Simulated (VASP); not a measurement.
Runs of VASP 6.6.1 on PrAlF. The structure is that of space group P4/mmm (No. 123), or close to it. The cells are those of the table. The cell was generated, and may not be a known phase.

```csv
task,cell,k mesh,gap on the mesh (eV),pressure (GPa),relaxed volume (Å³/atom)
single point,"a = 3.472, b = 3.472, c = 6.208 Å, 3 atoms",6 × 6 × 4,none,-0.1,-
single point,"a = 3.307, b = 3.307, c = 4.645 Å, 3 atoms",6 × 6 × 4,none,40.1,-
relaxation of cell and atoms,"relaxed from a = 3.307, b = 3.307, c = 4.645 Å, 3 atoms",6 × 6 × 4,none,0.0,(a)
single point,"a = 3.463, b = 3.463, c = 6.273 Å, 3 atoms",14 × 14 × 8,none,0.0,-
relaxation of cell and atoms,"relaxed from a = 3.472, b = 3.472, c = 6.208 Å, 3 atoms",14 × 14 × 8,none,0.0,25.07
```

Alike in all rows: level PBE; potentials or basis VASP PAW PBE potentials, release 64 (Pr_3, Al, F), 4f in core; no spin polarisation; cutoff (eV) 600; smearing gaussian 0.1 eV.

Fill in the values left out.

(a) 24.25.

Caveats: spin-orbit coupling is left out, which moves the levels of the heavy elements; the 4f electrons are frozen in the core, so they carry no moment and show no levels; an odd number of electrons without spin polarisation forces a metal; a magnetic or distorted state may lie lower; the run has no spin polarisation; the stress differs along the axes, from 14 to 93 GPa (at least some runs); the volume moved by over 15 % at a fixed basis, so the end points are rough (at least some runs).

A k mesh can miss the band edges, and the runs leave out spin-orbit coupling on Pr.

A gap of «none» marks levels without a gap at the run's occupations.

Wall times with 3 atoms in the input: PBE single point (3 runs), 23 s to 2.4 min each; PBE cell relaxation (2 runs), 2.4 to 8.5 min each. They ran on one MPI rank of Intel Xeon Platinum 8375C (Ice Lake). Launch command: `mpirun -np 1 vasp_std > vasp.out`. The times give a sense of scale, and aren't a controlled comparison. The hosts were shared with other jobs, which can slow a run.
